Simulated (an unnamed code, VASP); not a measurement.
## Li2SiN3 in VASP and in the unnamed code

```
CELL_PARAMETERS angstrom
2.36019 1.36265 3.44702
-2.36019 1.36265 3.44702
0.00000 -2.72531 3.44702
ATOMIC_POSITIONS crystal
Li 0.62769 0.62769 0.62769
Li 0.37231 0.37231 0.37231
Si 0.00000 0.00000 0.00000
N 0.00000 0.50000 0.00000
N 0.50000 0.00000 0.00000
N 0.00000 0.00000 0.50000
```

Change from the starting cell: species swapped into the Sm2GeRu3 type (R-3m, No. 166).

Alike in both runs: task single point; functional PBE; k mesh 6 × 6 × 6; occupations gaussian, width 0.1 eV; collinear spin.

```csv
,VASP,unnamed code
version,VASP 6.6.1,unnamed code
potentials or method,"VASP PAW PBE potentials, release 64 (Li_sv, Si, N)","scalar-relativistic, plane waves, PAW"
plane-wave cutoff (eV),520,420
valence electrons in the cell,25,25
```

The unnamed code gave:

```
gap on the k mesh at the Fermi level (eV)                     : none
rms of the force components (eV/Å)                            : 0.027
net moment per atom (μB)                                      : 0.12
size of the moment on the site where the two differ most (μB) : 0.21
```

**Question.** What did VASP give for the same quantities?

**Answer.** gap on the k mesh at the Fermi level (eV): none; rms of the force components (eV/Å): 0.027; net moment per atom (μB): 0.12; size of the moment on the site where the two differ most (μB): 0.18.

Site moments also hang on the region over which each program counts them. Atom by atom the forces differ by 0.000 eV/Å (rms over components). A gap of «none» marks a metal or a gap that the smearing closes. The functional is the same, so the differences come from potentials, cutoffs and numerics.

Noted on VASP's run: the cutoff is under 1.25 times that of the potentials, so the pressure is a little rough.

Run times:

- unnamed code: 22 s of wall time on 1 thread of an Intel Xeon at 2.5 GHz (Skylake/Cascade Lake), started by `dft run input.yaml --threads 1 --pin off --max-ram 2560MiB --backend cpu --events-out ev --progress --plain --runs-dir out`.

Each time is that of a single run on a host shared with other jobs, which can slow it. A time includes anything else that the run computed. The unnamed code was a development build. These times show the scale of the cost.
